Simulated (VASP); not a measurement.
# PbF2 (Fm-3m) in VASP: a series of runs

The runs below take PbF2 through single point, with PBE.

Everything below comes from runs of VASP 6.6.1. Logs are shortened: lines on timing, memory, paths and dates and some standing lists are left out, and cuts for length are marked.

## 1. The cell of the first run

It takes space group Fm-3m (No. 225, cubic). The conventional cell has a = 4.367 Å, b = 4.367 Å, c = 4.367 Å, α = 90.00°, β = 90.00°, γ = 90.00°. Within 2.5 Å of Pb (site symmetry m-3m) lie 8 F at 1.89 Å. Within 2.5 Å of F (site symmetry -43m) lie 4 Pb at 1.89 Å and 6 F at 2.18 Å.

## 2. Single point, PBE

INCAR reads:

```
  PREC = Accurate
  ENCUT = 520
  EDIFF = 1E-7
  ISMEAR = -1
  SIGMA = 0.03
  LREAL = False
  LASPH = True
  NELM = 60
  ALGO = Normal
  ISIF = 2
  LWAVE = False
  LCHARG = True
  GGA = PE
  LELF = True
  LVHAR = True
  NBANDS = 21
```

KPOINTS reads:

```
Automatic mesh
0
Gamma
  8 8 8
```

POSCAR reads:

```
PbF2
1.0
    0.0000000000      2.1836433582      2.1836433582
    2.1836433582      0.0000000000      2.1836433582
    2.1836433582      2.1836433582      0.0000000000
Pb F
1 2
Direct
    0.0000000000      0.0000000000      0.0000000000
    0.2500000000      0.2500000000      0.2500000000
    0.7500000000      0.7500000000      0.7500000000
```

Potentials or basis: VASP PAW PBE potentials, release 64 (Pb_d, F).

Launch:

```bash
cat potpaw_PBE.64/Pb_d/POTCAR potpaw_PBE.64/F/POTCAR > POTCAR
mpirun -np 1 vasp_std > vasp.out
```

OUTCAR:

```text
PREC = Accurate
   ENCUT = 520
   EDIFF = 1E-7
   ISMEAR = -1
   LREAL = False
   LASPH = True
   NELM = 60
   ISIF = 2
   GGA = PE

 ion  position               nearest neighbor table
   1  0.000  0.000  0.000-   2 1.89   3 1.89   3 1.89   3 1.89   2 1.89   2 1.89   3 1.89   2 1.89

   2  0.250  0.250  0.250-   1 1.89   1 1.89   1 1.89   1 1.89
   3  0.750  0.750  0.750-   1 1.89   1 1.89   1 1.89   1 1.89

  LATTYP: Found a face centered cubic cell.
 ALAT       =     4.3672867164

  Lattice vectors:

 A1 = (   0.0000000000,   2.1836433582,   2.1836433582)
 A2 = (   2.1836433582,   0.0000000000,   2.1836433582)
 A3 = (   2.1836433582,   2.1836433582,   0.0000000000)

Analysis of symmetry for initial positions (statically):
=====================================================================
 Subroutine PRICEL returns:
 Original cell was already a primitive cell.

 Routine SETGRP: Setting up the symmetry group for a
 face centered cubic supercell.

 Subroutine GETGRP returns: Found 48 space group operations
 (whereof 48 operations were pure point group operations)
 out of a pool of 48 trial point group operations.

The static configuration has the point symmetry O_h .

Analysis of symmetry for dynamics (positions and initial velocities):
=====================================================================
 Subroutine PRICEL returns:
 Original cell was already a primitive cell.

 Routine SETGRP: Setting up the symmetry group for a
 face centered cubic supercell.

 Subroutine GETGRP returns: Found 48 space group operations
 (whereof 48 operations were pure point group operations)
 out of a pool of 48 trial point group operations.

The dynamic configuration has the point symmetry O_h .

 Subroutine INISYM returns: Found 48 space group operations
 (whereof 48 operations are pure point group operations),
 and found     1 'primitive' translations

----------------------------------------------------------------------------------------

                                     Primitive cell

  volume of cell :      20.8245

  direct lattice vectors                    reciprocal lattice vectors
     0.000000000  2.183643358  2.183643358    -0.228975120  0.228975120  0.228975120
     2.183643358  0.000000000  2.183643358     0.228975120 -0.228975120  0.228975120
     2.183643358  2.183643358  0.000000000     0.228975120  0.228975120 -0.228975120

  length of vectors
     3.088138053  3.088138053  3.088138053     0.396596542  0.396596542  0.396596542

  position of ions in fractional coordinates (direct lattice)
     0.000000000  0.000000000  0.000000000
     0.250000000  0.250000000  0.250000000
     0.750000000  0.750000000  0.750000000

  ion indices of the primitive-cell ions
   primitive index   ion index
                 1           1
                 2           2
                 3           3

----------------------------------------------------------------------------------------

 KPOINTS: Automatic mesh

Automatic generation of k-mesh.
 Grid dimensions read from file:
 generate k-points for:    8    8    8

 Generating k-lattice:

  Cartesian coordinates                     Fractional coordinates (reciprocal lattice)
    -0.028621890  0.028621890  0.028621890     0.125000000  0.000000000  0.000000000
     0.028621890 -0.028621890  0.028621890     0.000000000  0.125000000  0.000000000
     0.028621890  0.028621890 -0.028621890     0.000000000  0.000000000  0.125000000

  Length of vectors
     0.049574568  0.049574568  0.049574568

  Shift w.r.t. Gamma in fractional coordinates (k-lattice)
     0.000000000  0.000000000  0.000000000

 Subroutine IBZKPT returns following result:
 ===========================================

 Found     29 irreducible k-points:

 Following reciprocal coordinates:
            Coordinates               Weight
  0.000000  0.000000  0.000000      1.000000
  0.125000  0.000000  0.000000      8.000000
  0.250000  0.000000  0.000000      8.000000
  0.375000  0.000000  0.000000      8.000000
  0.500000  0.000000  0.000000      4.000000
  0.125000  0.125000  0.000000      6.000000
[... 16 lines left out ...]
  0.500000  0.250000  0.125000     48.000000
 -0.375000  0.250000  0.125000     24.000000
 [... further k-points ...]
   k-points           NKPTS =     29   k-points in BZ     NKDIM =     29   number of bands    NBANDS=     21
   number of dos      NEDOS =    301   number of ions     NIONS =      3
   total plane-waves  NPLWV =  13824
   dimension x,y,z NGX =    24 NGY =   24 NGZ =   24
   dimension x,y,z NGXF=    48 NGYF=   48 NGZF=   48
   ions per type =               1   2
   NGX,Y,Z   is equivalent  to a cutoff of  12.92, 12.92, 12.92 a.u.
   NGXF,Y,Z  is equivalent  to a cutoff of  25.84, 25.84, 25.84 a.u.
 SYSTEM =  unknown system
   PREC   = accura    normal or accurate (medium, high low for compatibility)
   ISTART =      0    job   : 0-new  1-cont  2-samecut
   ICHARG =      2    charge: 1-file 2-atom 10-const
   ISPIN  =      1    spin polarized calculation?
   LNONCOLLINEAR =      F non collinear calculations
   LSORBIT =      F    spin-orbit coupling
   LASPH  =      T    aspherical Exc in radial PAW
   ENCUT  =  520.0 eV  38.22 Ry    6.18 a.u.   5.74  5.74  5.74*2*pi/ulx,y,z
   NELM   =     60;   NELMIN=  2; NELMDL= -5     # of ELM steps
   EDIFF  = 0.1E-06   stopping-criterion for ELM
   LREAL  =      F    real-space projection
   EDIFFG = 0.1E-05   stopping-criterion for IOM
   NSW    =      0    number of steps for IOM
   IBRION =     -1    ionic relax: 0-MD 1-quasi-New 2-CG
   NFREE  =      0    steps in history (QN), initial steepest desc. (CG)
   ISIF   =      2    stress and relaxation
   ISYM   =      2    0-nonsym 1-usesym 2-fastsym
   POTIM  = 0.5000    time-step for ionic-motion
   TEBEG  =    0.0;   TEEND  =   0.0 temperature during run
   PSTRESS=    0.0 pullay stress
   NELECT =      28.0000    total number of electrons
   NUPDOWN=      -1.0000    fix difference up-down
   EMIN   =  10.00;   EMAX   =-10.00  energy-range for DOS
   EFERMI =   0.00;   METHOD = LEGACY
   ISMEAR =    -1;   SIGMA  =   0.03  broadening in eV -4-tet -1-fermi 0-gaus
   EFERMI_NEDOS =   21; number of points for ismear=-14 and -15
   IALGO  =     38    algorithm
   IMIX   =      4    mixing-type and parameters
     AMIX     =   0.40;   BMIX     =  1.00
     AMIX_MAG =   1.60;   BMIX_MAG =  1.00
  volume/ion in A,a.u.               =       6.94        46.84
  Fermi-wavevector in a.u.,A,eV,Ry     =   1.806907  3.414559 44.421837  3.264913
  Thomas-Fermi vector in A             =   2.866301
   LORBIT       =      0    0 simple, 1 ext, 2 COOP (PROOUT), +10 PAW based schemes
   GGA     = PE    functional components
   LHFCALC =     F    Hartree Fock is set to
   AEXX    =    0.0000 exact exchange contribution
   IVDW    =     0    specifies the selected vdW correction
   LEPSILON=     F    determine dielectric tensor
   LRPA    =     F    only Hartree local field effects (RPA)
 non-spin polarized calculation
  energy-cutoff  :      520.00
  volume of cell :       20.82
 maximum number of plane-waves:       568
   NGX = 11   NGY = 11   NGZ = 11

 number of electron      27.9999984 magnetization

 Free energy of the ion-electron system (eV)
  ---------------------------------------------------
  ext. energy  EPLUGINS =         0.00000000
  ---------------------------------------------------
  free energy    TOTEN  =        10.85727135 eV

  energy without entropy =       10.85940086  energy(sigma->0) =       10.85833610

 E-fermi :  22.2768     XC(G=0): -15.0134

 val. band max:       22.2591144621   @ k =   0.5000   0.0000   0.0000
 cond. band min:      22.3221091360   @ k =  -0.2500   0.5000   0.2500
 fundamental gap:      0.0629946739
 Fermi energy:        22.2767839541

 k-point     1 :       0.0000    0.0000    0.0000
  band No.  band energies     occupation
      1     -14.4656      2.00000
      2      -9.2375      2.00000
      3      -1.8814      2.00000
      4      -1.8814      2.00000
      5      -1.8814      2.00000
      6       1.3475      2.00000
[... 13 lines left out ...]
     20      37.0618      0.00000
     21      44.4627      0.00000

 k-point     2 :       0.1250    0.0000    0.0000
  band No.  band energies     occupation
      1     -14.2367      2.00000
      2      -9.6485      2.00000
      3      -1.7328      2.00000
      4      -1.7328      2.00000
      5      -1.1317      2.00000
      6       1.2838      2.00000
[... 13 lines left out ...]
     20      36.6892      0.00000
     21      43.1303      0.00000

 k-point     3 :       0.2500    0.0000    0.0000
  band No.  band energies     occupation
      1     -13.6368      2.00000
      2     -10.4521      2.00000
      3      -1.3968      2.00000
      4      -1.3968      2.00000
      5       0.5810      2.00000
      6       1.2393      2.00000
[... 13 lines left out ...]
     20      38.6021      0.00000
     21      40.6148      0.00000

 k-point     4 :       0.3750    0.0000    0.0000
  band No.  band energies     occupation
      1     -12.9383      2.00000
      2     -11.1209      2.00000
      3      -1.1413      2.00000
      4      -1.1413      2.00000
      5       1.4415      2.00000
      6       1.4415      2.00000
[... 13 lines left out ...]
     20      37.9940      0.00000
     21      39.5493      0.00000

 k-point     5 :       0.5000    0.0000    0.0000
  band No.  band energies     occupation
      1     -12.5921      2.00000
      2     -11.3975      2.00000
      3      -1.0737      2.00000
      4      -1.0737      2.00000
      5       1.6397      2.00000
      6       1.6397      2.00000
[... 13 lines left out ...]
     20      37.2042      0.00000
     21      38.2554      0.00000
[... 382 lines left out ...]
     20      38.9554      0.00000
     21      39.5042      0.00000

 k-point    22 :       0.3750    0.2500    0.1250
  band No.  band energies     occupation
      1     -13.1415      2.00000
      2     -10.9360      2.00000
      3      -1.0083      2.00000
      4      -0.9020      2.00000
      5       0.4933      2.00000
      6       1.5904      2.00000
[... 13 lines left out ...]
     20      39.3033      0.00000
     21      40.5858      0.00000

 k-point    23 :       0.5000    0.2500    0.1250
  band No.  band energies     occupation
      1     -12.5289      2.00000
      2     -11.4107      2.00000
      3      -0.8228      2.00000
      4      -0.5163      2.00000
      5       0.6853      2.00000
      6       1.7105      2.00000
[... 13 lines left out ...]
     20      37.4456      0.00000
     21      38.4703      0.00000

 k-point    24 :      -0.3750    0.2500    0.1250
  band No.  band energies     occupation
      1     -12.2256      2.00000
      2     -11.6184      2.00000
      3      -0.7556      2.00000
      4      -0.4277      2.00000
      5       1.1773      2.00000
      6       1.4856      2.00000
[... 13 lines left out ...]
     20      36.9181      0.00000
     21      37.0333      0.00000

 [... further k-points ...]

------------------------ aborting loop because EDIFF is reached ----------------------------------------

  FORCE on cell =-STRESS in cart. coord.  units (eV):
  Direction    XX          YY          ZZ          XY          YZ          ZX
  --------------------------------------------------------------------------------------
  -------------------------------------------------------------------------------------
  Total       75.0919668     75.0919668     75.0919668     -0.0000000     -0.0000000     -0.0000000
  in kB     5777.3534673   5777.3534673   5777.3534673     -0.0000000     -0.0000000     -0.0000000
  external PRESSURE =    5777.3534673 kB  Pullay stress =       0.0000000 kB

 VOLUME and BASIS-vectors are now :
 -----------------------------------------------------------------------------
  energy-cutoff  :      520.00
  volume of cell :       20.82
      direct lattice vectors                 reciprocal lattice vectors
     0.000000000  2.183643358  2.183643358    -0.228975120  0.228975120  0.228975120
     2.183643358  0.000000000  2.183643358     0.228975120 -0.228975120  0.228975120
     2.183643358  2.183643358  0.000000000     0.228975120  0.228975120 -0.228975120

 POSITION                                       TOTAL-FORCE (eV/Angst)
 -----------------------------------------------------------------------------------
      0.00000      0.00000      0.00000         0.000000      0.000000      0.000000
      1.09182      1.09182      1.09182        -0.000000     -0.000000     -0.000000
      3.27547      3.27547      3.27547         0.000000      0.000000      0.000000
 -----------------------------------------------------------------------------------
    total drift:                               -0.000000      0.000000      0.000000

  FREE ENERGIE OF THE ION-ELECTRON SYSTEM (eV)
  ---------------------------------------------------
  free  energy   TOTEN  =        10.8572713468 eV

  energy  without entropy=       10.8594008558  energy(sigma->0) =       10.85833610
```

Wall time 12 s (1 thread of Intel Xeon Platinum 8559C (Emerald Rapids), shared host); peak memory 0.14 GiB.

What came out:

```
Free energy            : 10.8573 eV
Pressure               : 577.7 GPa
Band gap on the k mesh : zero (bands 14 and 15 overlap by 0.06 eV)
```

Caveat: the cell stands under pressure; spin-orbit coupling is left out, which moves the levels of the heavy elements.

## 3. Single point, PBE

This run uses another cell than the first one, of 9.54 Å³/atom.

INCAR reads:

```
SYSTEM = PbF2
PREC = Accurate ; ENCUT = 520
EDIFF = 1E-6 ; ISMEAR = -1
SIGMA = 0.03 ; LREAL = .False.
LASPH = .True. ; NELM = 80
ALGO = Normal ; ISIF = 2
LWAVE = .False. ; LCHARG = .False.
GGA = PE ; NBANDS = 21
```

KPOINTS reads:

```
Automatic mesh
0
Gamma
  8 8 8
  0 0 0
```

POSCAR reads:

```
PbF2
1.0
    0.0000000000      2.4281896768      2.4281896768
    2.4281896768      0.0000000000      2.4281896768
    2.4281896768      2.4281896768      0.0000000000
Pb F
1 2
Direct
    0.0000000000      0.0000000000      0.0000000000
    0.2500000000      0.2500000000      0.2500000000
    0.7500000000      0.7500000000      0.7500000000
```

Potentials or basis: VASP PAW PBE potentials, release 64 (Pb_d, F).

Launch:

```bash
cat potpaw_PBE.64/Pb_d/POTCAR potpaw_PBE.64/F/POTCAR > POTCAR
mpirun -np 1 vasp_std > vasp.out
```

It took 14 s on 1 thread of Intel Xeon Platinum 8559C (Emerald Rapids), shared host; peak memory 0.16 GiB.

The run converged. Its results:

| Property | Result |
| --- | --- |
| Free energy | -6.0560 eV |
| Pressure | 189.7 GPa |
| Band gap on the k mesh | 2.76 eV (least direct gap 3.42 eV) |

Levels at points of the mesh, in eV from the valence-band top:
```csv
k point,band 12,band 13,band 14,band 15,band 16,band 17
"(0.00, 0.00, 0.00)",-7.50,-7.50,-5.63,5.51,5.51,5.51
"(0.50, 0.00, 0.00)",-7.21,-7.21,-0.33,3.09,8.85,8.85
"(0.50, 0.50, 0.00)",-6.41,-6.41,-0.34,3.68,5.93,9.48
```

Caveat: the cell stands under pressure; spin-orbit coupling is left out, which moves the levels of the heavy elements. A k mesh can miss the band edges.

[end of part 1 of 2]

The gap in the log of VASP goes by the Fermi energy; the results here count the filled bands.